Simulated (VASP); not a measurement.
# B3W2 in VASP: further runs, part 2 of 3

VASP 6.6.1. Earlier steps stand in the parts before.

### Step 3. Single point, PBEsol

The input, INCAR:

```
SYSTEM = B3W2
PREC = Accurate
ENCUT = 420
EDIFF = 1E-6
ISMEAR = -1
SIGMA = 0.05
LREAL = .FALSE.
LASPH = .TRUE.
NELM = 120
ALGO = Normal
ISIF = 2
LWAVE = .FALSE.
LCHARG = .TRUE.
LDIPOL = .TRUE.
IDIPOL = 3
DIPOL = 0.5 0.5 0.500
GGA = PS
LELF = .TRUE.
LVHAR = .TRUE.
LVACPOTAV = .TRUE.
NBANDS = 48
GGA_COMPAT = .FALSE.
NELMDL = -8
```

The input, KPOINTS:

```
regular mesh
0
G
  7 7 1
  0 0 0
```

The input, POSCAR:

```
B3W2
1.0
    3.0200014205      0.0000000000      0.0000000000
   -1.5100007102      2.6153979496      0.0000000000
    0.0000000000      0.0000000000     24.1500000000
W B
4 6
Direct
    0.0000000000      0.0000000000      0.3105590062
    0.0000000000      0.0000000000      0.4368530021
    0.0000000000      0.0000000000      0.5631469979
    0.0000000000      0.0000000000      0.6894409938
    0.3333333333      0.6666666666      0.3737060041
    0.6666666667      0.3333333334      0.3737060041
    0.3333333333      0.6666666666      0.5000000000
    0.6666666667      0.3333333334      0.5000000000
    0.3333333333      0.6666666666      0.6262939959
    0.6666666667      0.3333333334      0.6262939959
```

Potentials or basis: VASP PAW PBE potentials, release 64 (W_sv, B).

Run with:

```sh
cat potpaw_PBE.64/W_sv/POTCAR potpaw_PBE.64/B/POTCAR > POTCAR
mpirun -np 1 vasp_std > vasp.out
```

OUTCAR:

```text
SYSTEM = B3W2
   PREC = Accurate
   ENCUT = 420
   EDIFF = 1E-6
   ISMEAR = -1
   LREAL = .FALSE.
   LASPH = .TRUE.
   NELM = 120
   ISIF = 2
   GGA = PS
   NELMDL = -8

 ion  position               nearest neighbor table
   1  0.000  0.000  0.311-   5 2.32   6 2.32   6 2.32   5 2.32   6 2.32   5 2.32   2 3.05
   2  0.000  0.000  0.437-   7 2.32   8 2.32   8 2.32   7 2.32   8 2.32   7 2.32   5 2.32   6 2.32
                             6 2.32   5 2.32   5 2.32   6 2.32   3 3.05   1 3.05
   3  0.000  0.000  0.563-   7 2.32   8 2.32   8 2.32   7 2.32   8 2.32   7 2.32  10 2.32   9 2.32
                            10 2.32   9 2.32  10 2.32   9 2.32   2 3.05   4 3.05
   4  0.000  0.000  0.689-   9 2.32  10 2.32  10 2.32   9 2.32  10 2.32   9 2.32   3 3.05
   5  0.333  0.667  0.374-   6 1.74   6 1.74   6 1.74   1 2.32   1 2.32   1 2.32   2 2.32   2 2.32
                             2 2.32
   6  0.667  0.333  0.374-   5 1.74   5 1.74   5 1.74   1 2.32   1 2.32   1 2.32   2 2.32   2 2.32
                             2 2.32
   7  0.333  0.667  0.500-   8 1.74   8 1.74   8 1.74   3 2.32   2 2.32   2 2.32   3 2.32   3 2.32
                             2 2.32
   8  0.667  0.333  0.500-   7 1.74   7 1.74   7 1.74   2 2.32   3 2.32   2 2.32   3 2.32   2 2.32
                             3 2.32
   9  0.333  0.667  0.626-  10 1.74  10 1.74  10 1.74   4 2.32   4 2.32   4 2.32   3 2.32   3 2.32
                             3 2.32
  10  0.667  0.333  0.626-   9 1.74   9 1.74   9 1.74   4 2.32   4 2.32   4 2.32   3 2.32   3 2.32
                             3 2.32

  LATTYP: Found a hexagonal cell.
 ALAT       =     3.0200014205
 C/A-ratio  =     7.9966849804

  Lattice vectors:

 A1 = (   3.0200014205,   0.0000000000,   0.0000000000)
 A2 = (  -1.5100007102,   2.6153979496,   0.0000000000)
 A3 = (   0.0000000000,   0.0000000000,  24.1500000000)

Analysis of symmetry for initial positions (statically):
=====================================================================
 Subroutine PRICEL returns:
 Original cell was already a primitive cell.

 Routine SETGRP: Setting up the symmetry group for a
 hexagonal supercell.

 Subroutine GETGRP returns: Found 24 space group operations
 (whereof 24 operations were pure point group operations)
 out of a pool of 24 trial point group operations.

The static configuration has the point symmetry D_6h.

Analysis of symmetry for dynamics (positions and initial velocities):
=====================================================================
 Subroutine PRICEL returns:
 Original cell was already a primitive cell.

 Routine SETGRP: Setting up the symmetry group for a
 hexagonal supercell.

 Subroutine GETGRP returns: Found 24 space group operations
 (whereof 24 operations were pure point group operations)
 out of a pool of 24 trial point group operations.

The dynamic configuration has the point symmetry D_6h.

 Subroutine INISYM returns: Found 24 space group operations
 (whereof 24 operations are pure point group operations),
 and found     1 'primitive' translations

----------------------------------------------------------------------------------------

                                     Primitive cell

  volume of cell :     190.7489

  direct lattice vectors                    reciprocal lattice vectors
     3.020001420  0.000000000  0.000000000     0.331125672  0.191175496  0.000000000
[... 72 lines left out ...]
   ions per type =               4   6
   NGX,Y,Z   is equivalent  to a cutoff of  11.01, 11.01, 11.15 a.u.
   NGXF,Y,Z  is equivalent  to a cutoff of  22.02, 22.02, 22.30 a.u.
 SYSTEM =  B3W2
   PREC   = accura    normal or accurate (medium, high low for compatibility)
   ISTART =      0    job   : 0-new  1-cont  2-samecut
   ICHARG =      2    charge: 1-file 2-atom 10-const
   ISPIN  =      1    spin polarized calculation?
   LNONCOLLINEAR =      F non collinear calculations
   LSORBIT =      F    spin-orbit coupling
   LASPH  =      T    aspherical Exc in radial PAW
   ENCUT  =  420.0 eV  30.87 Ry    5.56 a.u.   5.05  5.05 40.36*2*pi/ulx,y,z
   NELM   =    120;   NELMIN=  2; NELMDL= -8     # of ELM steps
   EDIFF  = 0.1E-05   stopping-criterion for ELM
   LREAL  =      F    real-space projection
   EDIFFG = 0.1E-04   stopping-criterion for IOM
   NSW    =      0    number of steps for IOM
   IBRION =     -1    ionic relax: 0-MD 1-quasi-New 2-CG
   NFREE  =      0    steps in history (QN), initial steepest desc. (CG)
   ISIF   =      2    stress and relaxation
   ISYM   =      2    0-nonsym 1-usesym 2-fastsym
   POTIM  = 0.5000    time-step for ionic-motion
   TEBEG  =    0.0;   TEEND  =   0.0 temperature during run
   PSTRESS=    0.0 pullay stress
   NELECT =      74.0000    total number of electrons
   NUPDOWN=      -1.0000    fix difference up-down
   EMIN   =  10.00;   EMAX   =-10.00  energy-range for DOS
   EFERMI =   0.00;   METHOD = LEGACY
   ISMEAR =    -1;   SIGMA  =   0.05  broadening in eV -4-tet -1-fermi 0-gaus
   EFERMI_NEDOS =   21; number of points for ismear=-14 and -15
   IALGO  =     38    algorithm
   IMIX   =      4    mixing-type and parameters
     AMIX     =   0.40;   BMIX     =  1.00
     AMIX_MAG =   1.60;   BMIX_MAG =  1.00
  volume/ion in A,a.u.               =      19.07       128.72
  Fermi-wavevector in a.u.,A,eV,Ry     =   1.193983  2.256300 19.396395  1.425595
  Thomas-Fermi vector in A             =   2.329984
   LORBIT       =      0    0 simple, 1 ext, 2 COOP (PROOUT), +10 PAW based schemes
   GGA     = PS    functional components
   LHFCALC =     F    Hartree Fock is set to
   AEXX    =    0.0000 exact exchange contribution
   IVDW    =     0    specifies the selected vdW correction
   LEPSILON=     F    determine dielectric tensor
   LRPA    =     F    only Hartree local field effects (RPA)
 non-spin polarized calculation
  energy-cutoff  :      420.00
  volume of cell :      190.75
 maximum number of plane-waves:      3757
   NGX = 11   NGY = 11   NGZ = 81

 dipolmoment           0.000000      0.000000     -0.000000 electrons x Angstroem

 number of electron      74.0000017 magnetization

 dipolmoment           0.000000      0.000000      0.000000 electrons x Angstroem

 Free energy of the ion-electron system (eV)
  ---------------------------------------------------
  ext. energy  EPLUGINS =         0.00000000
  ---------------------------------------------------
  free energy    TOTEN  =       -95.39602306 eV

  energy without entropy =      -95.35869360  energy(sigma->0) =      -95.37735833

 E-fermi :   3.2342     XC(G=0):  -7.4510

 val. band max:        3.2319744780   @ k =   0.0000   0.0000   0.0000
 cond. band min:       3.3623173486   @ k =   0.4286   0.1429   0.0000
 fundamental gap:      0.1303428706
 Fermi energy:         3.2342052708

 k-point     1 :       0.0000    0.0000    0.0000
  band No.  band energies     occupation
      1     -71.9116      2.00000
      2     -71.9027      2.00000
      3     -71.1791      2.00000
      4     -71.1791      2.00000
      5     -36.6589      2.00000
      6     -36.4437      2.00000
[... 397 lines left out ...]
     47       7.9267      0.00000
     48       8.2342      0.00000

------------------------ aborting loop because EDIFF is reached ----------------------------------------

  FORCE on cell =-STRESS in cart. coord.  units (eV):
  Direction    XX          YY          ZZ          XY          YZ          ZX
  --------------------------------------------------------------------------------------
  -------------------------------------------------------------------------------------
  Total        5.7814893      5.7814893      6.6591140      0.0000000     -0.0000000      0.0000000
  in kB       48.5610701     48.5610701     55.9325954      0.0000000     -0.0000000      0.0000000
  external PRESSURE =      51.0182452 kB  Pullay stress =       0.0000000 kB

 VOLUME and BASIS-vectors are now :
 -----------------------------------------------------------------------------
  energy-cutoff  :      420.00
  volume of cell :      190.75
      direct lattice vectors                 reciprocal lattice vectors
     3.020001420  0.000000000  0.000000000     0.331125672  0.191175496  0.000000000
    -1.510000710  2.615397950  0.000000000     0.000000000  0.382350992  0.000000000
     0.000000000  0.000000000 24.150000000     0.000000000  0.000000000  0.041407867

 POSITION                                       TOTAL-FORCE (eV/Angst)
 -----------------------------------------------------------------------------------
      0.00000      0.00000      7.50000        -0.000000     -0.000000      1.352825
      0.00000      0.00000     10.55000        -0.000000     -0.000000      0.084758
      0.00000      0.00000     13.60000        -0.000000      0.000000     -0.084758
      0.00000      0.00000     16.65000        -0.000000      0.000000     -1.352825
      0.00000      1.74360      9.02500         0.000000      0.000000     -1.585541
      1.51000      0.87180      9.02500        -0.000000     -0.000000     -1.585541
      0.00000      1.74360     12.07500        -0.000000     -0.000000     -0.000000
      1.51000      0.87180     12.07500         0.000000     -0.000000     -0.000000
      0.00000      1.74360     15.12500         0.000000      0.000000      1.585541
      1.51000      0.87180     15.12500        -0.000000     -0.000000      1.585541
 -----------------------------------------------------------------------------------
    total drift:                               -0.000000     -0.000000      0.000000

  FREE ENERGIE OF THE ION-ELECTRON SYSTEM (eV)
  ---------------------------------------------------
  free  energy   TOTEN  =       -95.3960230562 eV

  energy  without entropy=      -95.3586935992  energy(sigma->0) =      -95.37735833

 vacuum level on the upper side and lower side of the slab         8.502         8.502
```

It took 1.9 min on 1 thread of Intel Xeon 8481C, shared host; peak memory 0.26 GiB.

Results:

```yaml
Free_energy: -95.3960 eV
Largest_force: 1.586 eV/Å
Band_gap_on_the_k_mesh: zero (bands 37 and 38 overlap by 1.61 eV)
```

Forces in eV/Å, atoms in the order of the input:
```
W    0.000  0.000  1.353
W    0.000  0.000  0.085
W    0.000  0.000 -0.085
W    0.000  0.000 -1.353
B    0.000  0.000 -1.586
B    0.000  0.000 -1.586
B    0.000  0.000  0.000
B    0.000  0.000  0.000
B    0.000  0.000  1.586
B    0.000  0.000  1.586
```

Levels at points of the mesh, in eV from the Fermi level:
```
           k point  band 33  band 34  band 35  band 36  band 37  band 38  band 39  band 40  band 41  band 42
(0.00, 0.00, 0.00)    -1.97    -1.97    -1.87    -1.87    -0.79    -0.76    -0.55    -0.10    -0.10     0.00
```

Caveat: the PAW data sets were made with another functional, which shifts forces and pressure a little; spin-orbit coupling is left out, which moves the levels of the heavy elements.

### Step 4. Single point, PBE

The input, INCAR:

```
  ALGO = Normal
  DIPOL = 0.5 0.5 0.500
  EDIFF = 1E-6
  ENCUT = 420
  GGA = PE
  GGA_COMPAT = F
  IDIPOL = 3
  ISIF = 2
  ISMEAR = -1
  LASPH = T
  LCHARG = F
  LDIPOL = T
  LREAL = F
  LWAVE = F
  NBANDS = 48
  NELM = 120
  NELMDL = -8
  PREC = Accurate
  SIGMA = 0.1
```

The input, KPOINTS:

```
k-points
0
Gamma
  7 7 1
```

POSCAR is that of step 3.

Run with:

```sh
cat potpaw_PBE.64/W_sv/POTCAR potpaw_PBE.64/B/POTCAR > POTCAR
mpirun -np 1 vasp_std > vasp.out
```

It took 2.5 min on 1 thread of Intel Xeon 8481C, shared host; peak memory 0.26 GiB.

Results (log left out):

* Free energy: -89.6607 eV
* Largest force: 1.574 eV/Å
* Band gap on the k mesh: zero (bands 37 and 38 overlap by 1.63 eV)

Forces on the atoms (eV/Å):
```
W    0.000  0.000  0.885
W    0.000  0.000  0.076
W    0.000  0.000 -0.076
W    0.000  0.000 -0.885
B    0.000  0.000 -1.574
B    0.000  0.000 -1.574
B    0.000  0.000  0.000
B    0.000  0.000  0.000
B    0.000  0.000  1.574
B    0.000  0.000  1.574
```

Levels at points of the mesh, in eV from the Fermi level:
```tsv
k point	band 35	band 36	band 37	band 38	band 39	band 40
(0.00, 0.00, 0.00)	-1.88	-1.88	-0.83	-0.80	-0.57	-0.12
```

Caveat: spin-orbit coupling is left out, which moves the levels of the heavy elements.

[end of part 2 of 3]

The gap in the log of VASP goes by the Fermi energy; the results here count the filled bands.